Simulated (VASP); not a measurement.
# PtSe in VASP: a series of runs, part 2 of 2

VASP 6.6.1.

## Step 3: Single point, PBE (volume scaled by 1.06)

The input, INCAR:

```
SYSTEM = PtSe
PREC = Accurate
ENCUT = 520
EDIFF = 1E-7
ISMEAR = -1
SIGMA = 0.05
LREAL = .False.
LASPH = .True.
NELM = 60
ALGO = Normal
ISIF = 2
LWAVE = .False.
LCHARG = .False.
GGA = PE
NBANDS = 15
```

The input, KPOINTS:

```
Automatic mesh
0
Gamma
  8 8 8
  0 0 0
```

The input, POSCAR:

```
PtSe
1.0
    0.0000000000      2.8532958706      2.8532958706
    2.8532958706      0.0000000000      2.8532958706
    2.8532958706      2.8532958706      0.0000000000
Pt Se
1 1
Direct
    0.5000000000      0.5000000000      0.5000000000
    0.0000000000      0.0000000000      0.0000000000
```

Potentials or basis: VASP PAW PBE potentials, release 64 (Pt, Se).

Command:

```console
cat potpaw_PBE.64/Pt/POTCAR potpaw_PBE.64/Se/POTCAR > POTCAR
mpirun -np 1 vasp_std > vasp.out
```

OUTCAR:

```text
SYSTEM = PtSe
   PREC = Accurate
   ENCUT = 520
   EDIFF = 1E-7
   ISMEAR = -1
   LREAL = .False.
   LASPH = .True.
   NELM = 60
   ISIF = 2
   GGA = PE

 ion  position               nearest neighbor table
   1  0.500  0.500  0.500-   2 2.85   2 2.85   2 2.85   2 2.85   2 2.85   2 2.85
   2  0.000  0.000  0.000-   1 2.85   1 2.85   1 2.85   1 2.85   1 2.85   1 2.85

  LATTYP: Found a face centered cubic cell.
 ALAT       =     5.7065917412

  Lattice vectors:

[... 608 lines left out ...]
      9       5.2357      0.00000
     10       8.7087      0.00000
     11       9.8304      0.00000
     12      12.3659      0.00000
     13      12.7994      0.00000
     14      16.6689      0.00000
     15      17.3393      0.00000

 [... further k-points ...]
[... 5 lines left out ...]
  --------------------------------------------------------------------------------------
  -------------------------------------------------------------------------------------
  Total       -4.8627344     -4.8627344     -4.8627344     -0.0000000      0.0000000      0.0000000
  in kB     -167.6952326   -167.6952326   -167.6952326     -0.0000000      0.0000000      0.0000000
  external PRESSURE =    -167.6952326 kB  Pullay stress =       0.0000000 kB

 VOLUME and BASIS-vectors are now :
 -----------------------------------------------------------------------------
  energy-cutoff  :      520.00
  volume of cell :       46.46
      direct lattice vectors                 reciprocal lattice vectors
     0.000000000  2.853295871  2.853295871    -0.175235946  0.175235946  0.175235946
     2.853295871  0.000000000  2.853295871     0.175235946 -0.175235946  0.175235946
     2.853295871  2.853295871  0.000000000     0.175235946  0.175235946 -0.175235946

 POSITION                                       TOTAL-FORCE (eV/Angst)
 -----------------------------------------------------------------------------------
      2.85330      2.85330      2.85330         0.000000      0.000000     -0.000000
      0.00000      0.00000      0.00000         0.000000      0.000000      0.000000
 -----------------------------------------------------------------------------------
    total drift:                                0.000000     -0.000000      0.000000

  FREE ENERGIE OF THE ION-ELECTRON SYSTEM (eV)
  ---------------------------------------------------
  free  energy   TOTEN  =        -9.0236648545 eV

  energy  without entropy=       -9.0120022623  energy(sigma->0) =       -9.01783356
```

OSZICAR:

```text
N       E                     dE             d eps       ncg     rms          rms(c)
DAV:   1     0.624609593356E+02    0.62461E+02   -0.71864E+03   870   0.950E+02
DAV:   2    -0.723885828744E+01   -0.69700E+02   -0.62253E+02  1059   0.176E+02
DAV:   3    -0.919396462978E+01   -0.19551E+01   -0.19409E+01  1038   0.281E+01
DAV:   4    -0.920337816333E+01   -0.94135E-02   -0.94126E-02  1122   0.231E+00
DAV:   5    -0.920349836312E+01   -0.12020E-03   -0.12020E-03  1073   0.269E-01    0.536E+00
DAV:   6    -0.905264886013E+01    0.15085E+00   -0.75620E-01   954   0.697E+00    0.337E+00
DAV:   7    -0.902380100101E+01    0.28848E-01   -0.77834E-02   919   0.248E+00    0.195E+00
DAV:   8    -0.902381366041E+01   -0.12659E-04   -0.24979E-02  1038   0.114E+00    0.402E-01
DAV:   9    -0.902372776308E+01    0.85897E-04   -0.13795E-03   975   0.240E-01    0.565E-02
DAV:  10    -0.902365858268E+01    0.69180E-04   -0.24998E-04  1143   0.135E-01    0.159E-02
DAV:  11    -0.902366517435E+01   -0.65917E-05   -0.12746E-05  1024   0.263E-02    0.678E-03
DAV:  12    -0.902366483166E+01    0.34269E-06   -0.34763E-07  1136   0.411E-03    0.135E-03
DAV:  13    -0.902366485455E+01   -0.22887E-07   -0.70594E-08   773   0.182E-03
   1 F= -.90236649E+01 E0= -.90178336E+01  d E =-.116626E-01
```

It took 21 s on 1 thread of Intel Xeon Platinum 8259CL at 2.50GHz (Skylake/Cascade Lake), shared host; peak memory 0.18 GiB.

Results:

```yaml
Free_energy: -9.0237 eV
Pressure: -16.8 GPa
Band_gap_on_the_k_mesh: zero (band 8 reaches 6.50 eV, above the bottom of band 9 at 3.36 eV)
```

Levels at points of the mesh, in eV from the Fermi level:
| k point | band 6 | band 7 | band 8 | band 9 | band 10 | band 11 |
| --- | --- | --- | --- | --- | --- | --- |
| (0.00, 0.00, 0.00) | -2.07 | -1.09 | -1.09 | -1.09 | 0.28 | 10.34 |
| (0.50, 0.00, 0.00) | -1.47 | -1.17 | 1.99 | 1.99 | 3.60 | 6.32 |
| (0.50, 0.50, 0.00) | -1.83 | -1.25 | -1.25 | -1.03 | -0.02 | 7.96 |

Caveat: spin-orbit coupling is left out, which moves the levels of the heavy elements.

## Step 4: Single point, PBE (atoms moved at random)

The input, INCAR:

```
SYSTEM = PtSe
PREC = Accurate
ENCUT = 520
EDIFF = 1E-7
ISMEAR = -1
SIGMA = 0.05
LREAL = .False.
LASPH = .True.
NELM = 80
ALGO = Normal
ISIF = 2
LWAVE = .False.
LCHARG = .True.
GGA = PE
LELF = .True.
LVHAR = .True.
NBANDS = 15
```

KPOINTS is that of step 3.

The input, POSCAR:

```
PtSe
1.0
    0.0000000000      2.7984111300      2.7984111300
    2.7984111300      0.0000000000      2.7984111300
    2.7984111300      2.7984111300      0.0000000000
Pt Se
1 1
Direct
    0.5043330000      0.4922040000      0.4999620000
    0.0043530000      0.0066350000      0.0002780000
```

Command:

```console
cat potpaw_PBE.64/Pt/POTCAR potpaw_PBE.64/Se/POTCAR > POTCAR
mpirun -np 1 vasp_std > vasp.out
```

Run time: 2.7 min. Hardware: 1 thread of Intel Xeon Platinum 8259CL at 2.50GHz (Skylake/Cascade Lake), shared host; peak memory 0.32 GiB.

The run converged. Its results:

* Free energy: -9.2793 eV
* Pressure: -14.5 GPa
* Largest force: 0.084 eV/Å
* Band gap on the k mesh: zero (band 8 reaches 7.39 eV, above the bottom of band 9 at 3.99 eV)

Forces on the atoms (eV/Å):
```
Pt   0.060  0.001  0.059
Se  -0.060 -0.001 -0.059
```

Stress tensor (GPa, compression positive):
```
-14.43   0.00   0.01
  0.00 -14.53   0.00
  0.01   0.00 -14.43
```

Levels at points of the mesh, in eV from the Fermi level:
```
           k point  band 5  band 6  band 7  band 8  band 9  band 10  band 11  band 12
(0.00, 0.00, 0.00)   -2.34   -2.33   -1.16   -1.15   -1.14     0.48    10.17    10.79
(0.50, 0.00, 0.00)   -1.64   -1.63   -1.31    2.14    2.17     3.56     6.30     6.30
(0.00, 0.50, 0.00)   -1.64   -1.63   -1.30    2.16    2.18     3.53     6.29     6.30
(0.00, 0.00, 0.50)   -1.64   -1.63   -1.31    2.14    2.17     3.56     6.30     6.30
(0.50, 0.50, 0.50)   -1.64   -1.63   -1.30    2.17    2.18     3.53     6.29     6.30
(0.50, 0.50, 0.00)   -2.47   -1.99   -1.39   -1.39   -1.09    -0.03     8.04    10.30
(0.00, 0.50, 0.50)   -2.47   -1.99   -1.39   -1.39   -1.09    -0.03     8.04    10.30
(0.50, 0.00, 0.50)   -2.45   -1.96   -1.39   -1.39   -1.08    -0.04     8.04    10.29
```

Caveat: the cell differs from its parent crystal (atoms moved at random); spin-orbit coupling is left out, which moves the levels of the heavy elements.

## Step 5: Summary

| cell | gap on the mesh (eV) | pressure (GPa) |
| --- | --- | --- |
| a = 4.010 Å, angles 60.0°, 2 atoms | none | -16.2 |
| a = 4.035 Å, angles 60.0°, 2 atoms | none | -16.8 |
| a = 3.958 Å, angles 60.0°, 2 atoms | none | -14.5 |

Alike in all rows: task single point; level PBE; potentials or basis VASP PAW PBE potentials, release 64 (Pt, Se); no spin polarisation; k mesh 8 × 8 × 8; cutoff (eV) 520; smearing fermi-dirac 0.05 eV.

Caveats: spin-orbit coupling is left out, which moves the levels of the heavy elements.

Total energies depend on the potentials used, so only differences within one code and one set of settings carry meaning.
